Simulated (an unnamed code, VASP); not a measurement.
**One calculation of Al3InN4, two programs**

```
CELL_PARAMETERS angstrom
3.01782 -4.25870 0.00000
3.01782 4.25870 0.00000
0.00000 0.00000 3.00416
ATOMIC_POSITIONS crystal
Al 0.50000 0.00000 0.50000
Al 0.00000 0.50000 0.50000
Al 0.00000 0.00000 0.00000
In 0.50000 0.50000 0.00000
N 0.76078 0.23922 0.00000
N 0.77276 0.77276 0.50000
N 0.22724 0.22724 0.50000
N 0.23922 0.76078 0.00000
```

Alike in both runs: task relaxation of cell and atoms; functional PBE; k mesh 6 × 6 × 8; occupations gaussian, width 0.02 eV; no spin polarisation.

```csv
,VASP,unnamed code
version,VASP 6.6.1,unnamed code
potentials or method,"VASP PAW PBE potentials, release 64 (Al, In_d, N)","scalar-relativistic, plane waves, PAW"
plane-wave cutoff (eV),600,420
valence electrons in the cell,42,42
```

The unnamed code gave:

* gap on the k mesh at the Fermi level, each at its own relaxed structure (eV): 2.92
* relaxed volume (Å³/atom): 9.65
* relaxed length of the cell vector where the two differ most in proportion (Å): 3.004

Question: Estimate VASP's values.

Answer: gap on the k mesh at the Fermi level, each at its own relaxed structure (eV): 2.91; relaxed volume (Å³/atom): 9.64; relaxed length of the cell vector where the two differ most in proportion (Å): 3.002.

How long it took:

- unnamed code: 65 s of wall time on 1 thread of an Arm Neoverse N1, started by `dft run input.yaml --threads 1 --pin off --max-ram 2560MiB --backend cpu --events-out ev --progress --plain --runs-dir out`.

Each time is that of a single run on a host shared with other jobs, which can slow it. The unnamed code's time covers its whole relaxation, of 4 steps. The unnamed code was a development build. These times show the scale of the cost.
